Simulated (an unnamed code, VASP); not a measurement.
# Lu6MgWO12: VASP beside the unnamed code

INCAR

```
SYSTEM = Lu6MgWO12
ALGO = Normal
EDIFF = 1E-8
ENCUT = 520
GGA = PE
ISIF = 2
ISMEAR = -1
ISPIN = 2
KPAR = 4
LASPH = .TRUE.
LCHARG = .FALSE.
LEFG = .TRUE.
LMAXMIX = 4
LORBIT = 11
LREAL = Auto
LWAVE = .FALSE.
MAGMOM = 0 0 0 0 0 0 0 2 0 0 0 0 0 0 0 0 0 0 0 0
NBANDS = 139
NELM = 150
PREC = Accurate
SIGMA = 0.02
```

File KPOINTS:

```
k-points
0
G
  3 3 3
  0 0 0
```

The input POSCAR:

```
Lu6MgWO12
1.0
    4.6708648072      2.6967250538      3.5241698811
   -4.6708648072      2.6967250538      3.5241698811
    0.0000000000     -5.3934501076      3.5241698811
Mg Lu W O
1 6 1 12
Direct
    0.5000000000      0.5000000000      0.5000000000
    0.0786858100      0.2642909100      0.5626618500
    0.4373381500      0.9213141900      0.7357090900
    0.2642909100      0.5626618500      0.0786858100
    0.7357090900      0.4373381500      0.9213141900
    0.5626618500      0.0786858100      0.2642909100
    0.9213141900      0.7357090900      0.4373381500
    0.0000000000      0.0000000000      0.0000000000
    0.0805723600      0.9291766300      0.6933340500
    0.0708233700      0.3066659500      0.9194276400
    0.1887209900      0.5393905200      0.4053152300
    0.3066659500      0.9194276400      0.0708233700
    0.4606094800      0.5946847700      0.8112790100
    0.4053152300      0.1887209900      0.5393905200
    0.5946847700      0.8112790100      0.4606094800
    0.5393905200      0.4053152300      0.1887209900
    0.6933340500      0.0805723600      0.9291766300
    0.8112790100      0.4606094800      0.5946847700
    0.9291766300      0.6933340500      0.0805723600
    0.9194276400      0.0708233700      0.3066659500
```

Input for the unnamed code:

```yaml
crystal:
  lattice:
    - [4.6708648072, 2.6967250538, 3.5241698811]
    - [-4.6708648072, 2.6967250538, 3.5241698811]
    - [0.0, -5.3934501076, 3.5241698811]
  atoms:
    - { symbol: Mg, position: [0.5, 0.5, 0.5] }
    - { symbol: Lu, position: [0.07868581, 0.26429091, 0.56266185] }
    - { symbol: Lu, position: [0.43733815, 0.92131419, 0.73570909] }
    - { symbol: Lu, position: [0.26429091, 0.56266185, 0.07868581] }
    - { symbol: Lu, position: [0.73570909, 0.43733815, 0.92131419] }
    - { symbol: Lu, position: [0.56266185, 0.07868581, 0.26429091] }
    - { symbol: Lu, position: [0.92131419, 0.73570909, 0.43733815] }
    - { symbol: W, position: [0.0, 0.0, 0.0], spin: 2.0 }
    - { symbol: O, position: [0.08057236, 0.92917663, 0.69333405] }
    - { symbol: O, position: [0.07082337, 0.30666595, 0.91942764] }
    - { symbol: O, position: [0.18872099, 0.53939052, 0.40531523] }
    - { symbol: O, position: [0.30666595, 0.91942764, 0.07082337] }
    - { symbol: O, position: [0.46060948, 0.59468477, 0.81127901] }
    - { symbol: O, position: [0.40531523, 0.18872099, 0.53939052] }
    - { symbol: O, position: [0.59468477, 0.81127901, 0.46060948] }
    - { symbol: O, position: [0.53939052, 0.40531523, 0.18872099] }
    - { symbol: O, position: [0.69333405, 0.08057236, 0.92917663] }
    - { symbol: O, position: [0.81127901, 0.46060948, 0.59468477] }
    - { symbol: O, position: [0.92917663, 0.69333405, 0.08057236] }
    - { symbol: O, position: [0.91942764, 0.07082337, 0.30666595] }
magnetization:
  spin_polarized: true
kpoints:
  mp_grid: { grid: [3, 3, 3] }
scf:
  occupations: { method: fermi_dirac, width: 0.02 }
hamiltonian:
  xc: pbe
  pseudopotentials: { kind: paw }
output:
  forces: true
  stress: true
  populations: true
  efg:
    quadrupole_moments_barn: { Mg: 0.1994, Lu: 3.49, O: -0.02558 }
    contact_densities: true
  write_density: true
  write_potential: true
  elf: true
  volumetric_format: npy
```

Alike in both runs: task electric field gradients; functional PBE; k mesh 3 × 3 × 3; occupations fermi-dirac, width 0.02 eV; collinear spin.

|  | VASP | unnamed code |
| --- | --- | --- |
| version | VASP 6.6.1 | unnamed code |
| potentials or method | VASP PAW PBE potentials, release 64 (Mg, Lu, W_sv, O) | plane-wave PAW, scalar-relativistic |
| plane-wave cutoff (eV) | 520 | 420 |
| valence electrons in the cell | 238 | 246 |

The unnamed code gave:

| Property | Result |
| --- | --- |
| pressure (GPa) | 0.7 |
| traceless stress, the component that is largest in VASP (GPa) | 0.10 |
| rms of the force components (eV/Å) | 0.226 |
| net moment per atom (μB) | 0.10 |
| size of the moment on the site where the two differ most (μB) | 0.95 |
| size of Vzz on the site where it differs most (V/Å²) | 14.5 |

**Question.** Estimate VASP's values.

**Answer.** Pressure (GPa): 1.7; traceless stress, the component that is largest in VASP (GPa): -0.12; rms of the force components (eV/Å): 0.234; net moment per atom (μB): 0.10; size of the moment on the site where the two differ most (μB): 1.51; size of Vzz on the site where it differs most (V/Å²): 46.2.

Site moments also hang on the region over which each program counts them. Atom by atom the forces differ by 0.028 eV/Å (rms over components). VASP's potentials hold 238 valence electrons a cell and the unnamed code's 246, so a difference there can come from the potentials and not from the codes.

Spin-orbit coupling is off throughout.

Time and hardware:

|  | VASP | unnamed code |
| --- | --- | --- |
| wall time | not given | 77 s |
| run on | 4 cores (one MPI rank each) | 2 threads |
| processor | AMD EPYC 7R43 (Zen 3) | Arm Neoverse V1 |
| launch command | `mpirun -np 4 vasp_std > vasp.out` | `dft run input.yaml --threads 2 --pin off --max-ram 5120MiB --backend cpu --events-out ev --progress --plain --runs-dir out` |

Each run was timed once on a host shared with other jobs, which can slow it. A time includes anything else that the run computed. The unnamed code was a development build. These times show the scale of the cost.
